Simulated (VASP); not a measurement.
# MgIr4C3 (P4/mmm) in VASP: single point with PBE

Aim: the single point of MgIr4C3 with PBE.

Program: VASP 6.6.1. These are calculated values, not measurements. Logs are shortened: lines on timing, memory, paths and dates and some standing lists are left out, and cuts for length are marked.

## (1) The cell of the first run

The structure is tetragonal, space group P4/mmm (No. 123). The conventional cell has a = 3.812 Å, b = 3.812 Å, c = 6.500 Å, α = 90.00°, β = 90.00°, γ = 90.00°. Within 3.5 Å of Mg (site symmetry 4/mmm) lie 8 Ir at 2.67 Å and 10 C at 2.81 to 3.25 Å. Within 2.9 Å of Ir (site symmetry 2mm) lie 4 C at 2.18 to 2.36 Å and 2 Mg at 2.67 Å and 5 Ir at 2.70 to 2.77 Å. C (site symmetry 4/mmm) has 8 Ir at 2.36 Å within 3.1 Å. C (site symmetry 4mm) has 1 C at 1.60 Å within 2.1 Å.

The cell was generated, and may not be a known phase.

## (2) Single point, PBE

INCAR reads:

```
SYSTEM = MgIr4C3
PREC = Accurate
ENCUT = 600
EDIFF = 1E-6
ISMEAR = 0
SIGMA = 0.1
LREAL = .FALSE.
LASPH = .TRUE.
NELM = 120
ALGO = Normal
ISIF = 2
LWAVE = .FALSE.
LCHARG = .FALSE.
GGA = PE
NBANDS = 35
GGA_COMPAT = .FALSE.
```

KPOINTS reads:

```
Automatic mesh
0
G
  4 4 4
  0 0 0
```

POSCAR reads:

```
MgIr4C3
1.0
    3.8117527728      0.0000000000      0.0000000000
    0.0000000000      3.8117527728      0.0000000000
    0.0000000000      0.0000000000      6.4996193538
Mg Ir C
1 4 3
Direct
    0.0000000000      0.0000000000      0.5000000000
    0.5000000000      0.0000000000      0.2131736159
    0.0000000000      0.5000000000      0.2131736159
    0.5000000000      0.0000000000      0.7868263841
    0.0000000000      0.5000000000      0.7868263841
    0.0000000000      0.0000000000      0.0000000000
    0.5000000000      0.5000000000      0.3772888175
    0.5000000000      0.5000000000      0.6227111825
```

Potentials or basis: VASP PAW PBE potentials, release 64 (Mg, Ir, C).

On the command line:

```console
> cat potpaw_PBE.64/Mg/POTCAR potpaw_PBE.64/Ir/POTCAR potpaw_PBE.64/C/POTCAR > POTCAR
> mpirun -np 1 vasp_std > vasp.out
```

OUTCAR:

```text
SYSTEM = MgIr4C3
   PREC = Accurate
   ENCUT = 600
   EDIFF = 1E-6
   ISMEAR = 0
   LREAL = .FALSE.
   LASPH = .TRUE.
   NELM = 120
   ISIF = 2
   GGA = PE

 ion  position               nearest neighbor table
   1  0.000  0.000  0.500-   2 2.67   3 2.67   4 2.67   5 2.67   3 2.67   5 2.67   2 2.67   4 2.67
                             7 2.81   8 2.81   7 2.81   8 2.81   7 2.81   8 2.81   7 2.81   8 2.81
   2  0.500  0.000  0.213-   7 2.18   7 2.18   6 2.36   6 2.36   1 2.67   1 2.67   3 2.70   3 2.70
                             3 2.70   3 2.70   4 2.77
   3  0.000  0.500  0.213-   7 2.18   7 2.18   6 2.36   6 2.36   1 2.67   1 2.67   2 2.70   2 2.70
                             2 2.70   2 2.70   5 2.77
   4  0.500  0.000  0.787-   8 2.18   8 2.18   6 2.36   6 2.36   1 2.67   1 2.67   5 2.70   5 2.70
                             5 2.70   5 2.70   2 2.77
   5  0.000  0.500  0.787-   8 2.18   8 2.18   6 2.36   6 2.36   1 2.67   1 2.67   4 2.70   4 2.70
                             4 2.70   4 2.70   3 2.77
   6  0.000  0.000  0.000-   2 2.36   3 2.36   4 2.36   5 2.36   3 2.36   5 2.36   2 2.36   4 2.36

   7  0.500  0.500  0.377-   8 1.60   3 2.18   2 2.18   2 2.18   3 2.18   1 2.81   1 2.81   1 2.81
                             1 2.81
   8  0.500  0.500  0.623-   7 1.60   5 2.18   4 2.18   4 2.18   5 2.18   1 2.81   1 2.81   1 2.81
                             1 2.81

  LATTYP: Found a simple tetragonal cell.
 ALAT       =     3.8117527728
 C/A-ratio  =     1.7051523908

  Lattice vectors:

 A1 = (   3.8117527728,   0.0000000000,   0.0000000000)
 A2 = (   0.0000000000,   3.8117527728,   0.0000000000)
 A3 = (   0.0000000000,   0.0000000000,   6.4996193538)

Analysis of symmetry for initial positions (statically):
=====================================================================
 Subroutine PRICEL returns:
 Original cell was already a primitive cell.

 Routine SETGRP: Setting up the symmetry group for a
 simple tetragonal supercell.

 Subroutine GETGRP returns: Found 16 space group operations
 (whereof 16 operations were pure point group operations)
 out of a pool of 16 trial point group operations.

The static configuration has the point symmetry D_4h.

Analysis of symmetry for dynamics (positions and initial velocities):
=====================================================================
 Subroutine PRICEL returns:
 Original cell was already a primitive cell.

 Routine SETGRP: Setting up the symmetry group for a
 simple tetragonal supercell.

 Subroutine GETGRP returns: Found 16 space group operations
 (whereof 16 operations were pure point group operations)
 out of a pool of 16 trial point group operations.
[... 106 lines left out ...]
   EDIFF  = 0.1E-05   stopping-criterion for ELM
   LREAL  =      F    real-space projection
[... 7 lines left out ...]
   TEBEG  =    0.0;   TEEND  =   0.0 temperature during run
   PSTRESS=    0.0 pullay stress
   NELECT =      50.0000    total number of electrons
   NUPDOWN=      -1.0000    fix difference up-down
   EMIN   =  10.00;   EMAX   =-10.00  energy-range for DOS
   EFERMI =   0.00;   METHOD = LEGACY
   ISMEAR =     0;   SIGMA  =   0.10  broadening in eV -4-tet -1-fermi 0-gaus
   EFERMI_NEDOS =   21; number of points for ismear=-14 and -15
   IALGO  =     38    algorithm
   IMIX   =      4    mixing-type and parameters
     AMIX     =   0.40;   BMIX     =  1.00
     AMIX_MAG =   1.60;   BMIX_MAG =  1.00
  volume/ion in A,a.u.               =      11.80        79.66
  Fermi-wavevector in a.u.,A,eV,Ry     =   1.324400  2.502752 23.865086  1.754034
  Thomas-Fermi vector in A             =   2.453937
   LORBIT       =      0    0 simple, 1 ext, 2 COOP (PROOUT), +10 PAW based schemes
   GGA     = PE    functional components
   LHFCALC =     F    Hartree Fock is set to
   AEXX    =    0.0000 exact exchange contribution
   IVDW    =     0    specifies the selected vdW correction
   LEPSILON=     F    determine dielectric tensor
   LRPA    =     F    only Hartree local field effects (RPA)
 non-spin polarized calculation
 Gauss-broadening in eV      SIGMA  =   0.10
  energy-cutoff  :      600.00
  volume of cell :       94.44
 maximum number of plane-waves:      3176
   NGX = 15   NGY = 15   NGZ = 25

 number of electron      50.0000008 magnetization

 Free energy of the ion-electron system (eV)
  ---------------------------------------------------
  ext. energy  EPLUGINS =         0.00000000
  ---------------------------------------------------
  free energy    TOTEN  =       -59.40788354 eV

  energy without entropy =      -59.38587675  energy(sigma->0) =      -59.39688015

 E-fermi :   8.5552     XC(G=0): -12.8168

 val. band max:        8.5510455600   @ k =   0.2500   0.0000   0.5000
 cond. band min:       8.5689678864   @ k =   0.5000   0.0000   0.0000
 fundamental gap:      0.0179223264
 Fermi energy:         8.5551655213

 k-point     1 :       0.0000    0.0000    0.0000
  band No.  band energies     occupation
      1      -6.6116      2.00000
      2      -4.2717      2.00000
      3      -3.2837      2.00000
      4       0.0199      2.00000
      5       0.3088      2.00000
      6       1.3710      2.00000
[... 673 lines left out ...]
     34      15.4363      0.00000
     35      15.4770      0.00000

------------------------ aborting loop because EDIFF is reached ----------------------------------------

  FORCE on cell =-STRESS in cart. coord.  units (eV):
  Direction    XX          YY          ZZ          XY          YZ          ZX
  --------------------------------------------------------------------------------------
  -------------------------------------------------------------------------------------
  Total        0.0766049      0.0766049      0.0998581      0.0000000      0.0000000     -0.0000000
  in kB        1.2996604      1.2996604      1.6941676      0.0000000      0.0000000     -0.0000000
  external PRESSURE =       1.4311628 kB  Pullay stress =       0.0000000 kB

 VOLUME and BASIS-vectors are now :
 -----------------------------------------------------------------------------
  energy-cutoff  :      600.00
  volume of cell :       94.44
      direct lattice vectors                 reciprocal lattice vectors
     3.811752773  0.000000000  0.000000000     0.262346500  0.000000000  0.000000000
     0.000000000  3.811752773  0.000000000     0.000000000  0.262346500  0.000000000
     0.000000000  0.000000000  6.499619354     0.000000000  0.000000000  0.153855164

 POSITION                                       TOTAL-FORCE (eV/Angst)
 -----------------------------------------------------------------------------------
      0.00000      0.00000      3.24981         0.000000      0.000000      0.000000
      1.90588      0.00000      1.38555         0.000000     -0.000000     -0.035722
      0.00000      1.90588      1.38555         0.000000      0.000000     -0.035722
      1.90588      0.00000      5.11407        -0.000000     -0.000000      0.035722
      0.00000      1.90588      5.11407        -0.000000      0.000000      0.035722
      0.00000      0.00000      0.00000         0.000000      0.000000      0.000000
      1.90588      1.90588      2.45223         0.000000     -0.000000      0.045828
      1.90588      1.90588      4.04739         0.000000      0.000000     -0.045828
 -----------------------------------------------------------------------------------
    total drift:                                0.000000     -0.000000      0.000000

  FREE ENERGIE OF THE ION-ELECTRON SYSTEM (eV)
  ---------------------------------------------------
  free  energy   TOTEN  =       -59.4078835400 eV

  energy  without entropy=      -59.3858767533  energy(sigma->0) =      -59.39688015
```

OSZICAR:

```text
N       E                     dE             d eps       ncg     rms          rms(c)
DAV:   1     0.508920828040E+03    0.50892E+03   -0.24114E+04  1260   0.156E+03
DAV:   2    -0.174400114364E+02   -0.52636E+03   -0.49371E+03  1260   0.420E+02
DAV:   3    -0.614452920567E+02   -0.44005E+02   -0.41345E+02  1740   0.120E+02
DAV:   4    -0.636731704914E+02   -0.22279E+01   -0.21908E+01  1565   0.266E+01
DAV:   5    -0.637489928313E+02   -0.75822E-01   -0.75711E-01  1649   0.477E+00    0.350E+01
DAV:   6    -0.601759131638E+02    0.35731E+01   -0.21239E+01  1998   0.361E+01    0.134E+01
DAV:   7    -0.595429592059E+02    0.63295E+00   -0.38095E+00  1896   0.167E+01    0.952E+00
DAV:   8    -0.594203569261E+02    0.12260E+00   -0.41453E-01  1645   0.436E+00    0.111E+00
DAV:   9    -0.594082597537E+02    0.12097E-01   -0.35905E-02  1964   0.135E+00    0.296E-01
DAV:  10    -0.594079053208E+02    0.35443E-03   -0.68111E-03  1523   0.486E-01    0.135E-01
DAV:  11    -0.594078919940E+02    0.13327E-04   -0.36885E-04  1632   0.104E-01    0.519E-02
DAV:  12    -0.594078833813E+02    0.86126E-05   -0.33783E-05  1469   0.358E-02    0.181E-02
DAV:  13    -0.594078844460E+02   -0.10646E-05   -0.75563E-06  1516   0.134E-02    0.474E-03
DAV:  14    -0.594078834301E+02    0.10159E-05   -0.77628E-07   801   0.608E-03    0.846E-04
DAV:  15    -0.594078835400E+02   -0.10986E-06   -0.18707E-07   699   0.326E-03
   1 F= -.59407884E+02 E0= -.59396880E+02  d E =-.220068E-01
```

Wall time 48 s (1 thread of Intel Xeon 8481C, shared host); peak memory 0.25 GiB.

What came out:

- Free energy: -59.4079 eV
- Pressure: 0.1 GPa
- Largest force: 0.046 eV/Å
- Band gap on the k mesh: zero (bands 25 and 26 overlap by 1.89 eV)

Forces in eV/Å, atoms in the order of the input:
```
Mg   0.000  0.000  0.000
Ir   0.000  0.000 -0.036
Ir   0.000  0.000 -0.036
Ir   0.000  0.000  0.036
Ir   0.000  0.000  0.036
C    0.000  0.000  0.000
C    0.000  0.000  0.046
C    0.000  0.000 -0.046
```

Caveat: the k points lie up to 0.41 Å⁻¹ apart, too coarse for converged energies and pressures of a metal; spin-orbit coupling is left out, which moves the levels of the heavy elements.
